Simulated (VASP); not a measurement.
A run of VASP 6.6.1 is set up as follows.

The input INCAR:

```
PREC     = Accurate       # precision mode
ENCUT    = 520            # plane-wave cutoff, eV
EDIFF    = 1E-6           # SCF threshold, eV
ISMEAR   = 0              # smearing method
SIGMA    = 0.1            # smearing width, eV
LREAL    = F              # projectors in reciprocal space
LASPH    = T              # aspherical terms in the spheres
NELM     = 150            # most SCF steps
ALGO     = Normal         # electronic algorithm
ISIF     = 2              # what is computed and relaxed
LWAVE    = F              # write WAVECAR
LCHARG   = T              # write CHGCAR
ISPIN    = 2              # spin polarisation
MAGMOM   = 0 0 0 3        # initial moments
LORBIT   = 11             # projections on sites
LDIPOL   = T            
IDIPOL   = 3            
DIPOL    = 0.5 0.5 0.327
GGA      = PE             # functional
LELF     = T              # ELF
LVHAR    = T            
LVACPOTAV= T            
NBANDS   = 19             # bands
```

File KPOINTS:

```
regular mesh
0
Gamma
  9 9 1
```

Contents of POSCAR:

```
Al3N
1.0
    2.8567582918      0.0000000000      0.0000000000
    0.0000000000      2.8567582918      0.0000000000
    0.0000000000      0.0000000000     21.1746954317
Al N
3 1
Direct
    0.5000000000      0.5000000000      0.1889047242
    0.0000000000      0.0000000000      0.2873641967
    0.5000000000      0.5000000000      0.3860596464
    0.5000000000      0.8333333333      0.4455646345
```

Potentials or basis: VASP PAW PBE potentials, release 64 (Al, N).

Launch:

```bash
$ cat potpaw_PBE.64/Al/POTCAR potpaw_PBE.64/N/POTCAR > POTCAR
$ mpirun -np 1 vasp_std > vasp.out
```

Task: What does it give for the net moment?

Result: 0.34 μB per cell.

Task: What does it give for the site moments?

Result: Al -0.00, +0.00 (each value once); N +0.26 μB.

Task: Predict the largest force.

Result: 8.201 eV/Å.

Forces in eV/Å, atoms in the order of the input:
```
Al   0.000  0.038 -0.134
Al   0.000  0.053 -0.092
Al   0.000 -6.714 -4.611
N    0.000  6.623  4.837
```

Caveat: a moment this small can come from the mesh or the smearing.

The PBE single point behind this (4 atoms in its input) took 2.2 min of wall time on one MPI rank of Intel Xeon 6975P-C (Granite Rapids). The host was shared with other jobs, which can slow a run.
